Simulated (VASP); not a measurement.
HPt16: single point with PBE

System: HPt16, a slab with vacuum.

```
Pt H
1.0
     5.54937    0.00000    0.00000
     2.77469    4.80590    0.00000
     0.00000    0.00000   19.79657
Pt H
16 1
Direct
  0.00000 0.00000 0.32834
  0.50000 0.00000 0.32834
  0.00000 0.50000 0.32834
  0.50000 0.50000 0.32834
  0.16667 0.16667 0.44278
  0.66667 0.16667 0.44278
  0.16667 0.66667 0.44278
  0.66667 0.66667 0.44278
  0.83333 0.33333 0.55722
  0.33333 0.33333 0.55722
  0.83333 0.83333 0.55722
  0.33333 0.83333 0.55722
  0.00000 0.00000 0.67166
  0.50000 0.00000 0.67166
  0.00000 0.50000 0.67166
  0.50000 0.50000 0.67166
  0.16667 0.16667 0.71460
```

```
Program                : VASP 6.6.1
Task                   : single point
Functional             : PBE
Potentials or basis    : VASP PAW PBE potentials, release 64 (Pt, H)
Cutoff                 : 400 eV
k mesh                 : 6 × 6 × 1
Occupations            : gaussian, width 0.1 eV
Spin                   : no spin polarisation
Dipole correction      : no
Further INCAR settings : ALGO = Normal; EDIFF = 1e-06; NBANDS = 94; NELMDL = -8
```

```
Largest force          : 0.945 eV/Å
Band gap on the k mesh : zero (an odd number of electrons rules out a gap without spin polarisation)
```

Forces on the atoms (eV/Å):
```
Pt   0.009  0.005 -0.417
Pt  -0.009  0.005 -0.417
Pt   0.000 -0.010 -0.417
Pt   0.000  0.000 -0.486
Pt   0.000  0.000  0.228
Pt   0.000  0.028  0.148
Pt   0.024 -0.014  0.148
Pt  -0.024 -0.014  0.148
Pt  -0.042  0.024 -0.359
Pt   0.042  0.024 -0.359
Pt   0.000  0.000 -0.112
Pt   0.000 -0.048 -0.359
Pt  -0.701 -0.405  0.488
Pt   0.701 -0.405  0.488
Pt   0.000  0.809  0.488
Pt   0.000  0.000  0.303
H    0.000  0.000  0.489
```

Levels at points of the mesh, in eV from the Fermi level:
```csv
k point,band 78,band 79,band 80,band 81,band 82,band 83
"(0.00, 0.00, 0.00)",0.27,0.34,0.41,0.43,0.43,0.58
"(0.50, 0.00, 0.00)",-0.37,0.02,0.02,0.02,0.05,0.11
```

It took 18 min on 1 thread of Oxide Virtual Turin-like Processor, with other jobs on the host, peak memory 0.49 GiB.

Caveat: there is no dipole correction, which matters where the two faces differ; spin-orbit coupling is left out, which moves the levels of the heavy elements.
